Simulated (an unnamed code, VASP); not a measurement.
# Cl: VASP beside the unnamed code

```
Cl
1.0
     2.81197    0.00000    0.00000
     0.00000    2.81197    0.00000
     0.00000    0.00000    2.81197
Cl
1
Direct
  0.00000 0.00000 0.00000
```

Change from the starting cell: volume scaled by 0.95, PAW files.

Alike in both runs: task electric field gradients; functional PBE; k mesh 18 × 18 × 18; occupations fermi-dirac, width 0.05 eV; no spin polarisation.

|  | VASP | unnamed code |
| --- | --- | --- |
| version | VASP 6.6.1 | unnamed code |
| potentials or method | VASP PAW PBE potentials, release 64 (Cl) | PAW with the unnamed code's default frozen-core files, scalar-relativistic |
| plane-wave cutoff (eV) | 520 | 420 |
| valence electrons in the cell | 7 | 7 |

The unnamed code gave:

```
pressure (GPa) : 2.0
```

Q: What did VASP give for the same quantities?

A: Pressure (GPa): 1.9.

The functional is the same, so the differences come from potentials, cutoffs and numerics.
